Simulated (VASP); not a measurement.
Set up this calculation in VASP 6.6.1, as the native input.

- Task: single point
- Functional: PBEsol
- Potentials or basis: VASP PAW PBE potentials, release 64 (Ti_sv, Si)
- Cutoff: 500 eV
- k mesh: 6 × 6 × 6
- Occupations: gaussian, width 0.01 eV
- Spin: no spin polarisation
- Dipole correction: no
- Further INCAR settings: ALGO = Normal; EDIFF = 1e-06; NBANDS = 41

The structure of Ti5Si lies in POSCAR:

```
Ti5Si
1.0
    2.5228393509      1.4565619783      4.4409048145
   -2.5228393509      1.4565619783      4.4409048145
    0.0000000000     -2.9131239567      4.4409048145
Ti Si
5 1
Direct
    0.1514396700      0.1514396700      0.1514396700
    0.6053500000      0.3946500000      0.0000000000
    0.0000000000      0.6053500000      0.3946500000
    0.8485603300      0.8485603300      0.8485603300
    0.3946500000      0.0000000000      0.6053500000
    0.5000000000      0.5000000000      0.5000000000
```

The input as run:

INCAR

```
SYSTEM = Ti5Si
PREC = Accurate
ENCUT = 500
EDIFF = 1E-6
ISMEAR = 0
SIGMA = 0.01
LREAL = .False.
LASPH = .True.
NELM = 120
ALGO = Normal
ISIF = 2
LWAVE = .False.
LCHARG = .False.
GGA = PS
NBANDS = 41
GGA_COMPAT = .False.
```

KPOINTS

```
regular mesh
0
Gamma
  6 6 6
  0 0 0
```

Potentials or basis: VASP PAW PBE potentials, release 64 (Ti_sv, Si).

Launch:

```console
$ cat potpaw_PBE.64/Ti_sv/POTCAR potpaw_PBE.64/Si/POTCAR > POTCAR
$ mpirun -np 1 vasp_std > vasp.out
```

Results of the run:

```json
{
 "Pressure": "-4.5 GPa",
 "Largest force": "0.091 eV/Å",
 "Band gap on the k mesh": "zero (bands 32 and 33 overlap by 0.49 eV)"
}
```

Caveat: the cell stands under tension; the PAW data sets were made with another functional, which shifts forces and pressure a little.

Wall time 3.7 min on 1 thread of Intel(R) Xeon(R) Processor (Emerald Rapids), on a shared host, peak memory 0.28 GiB.
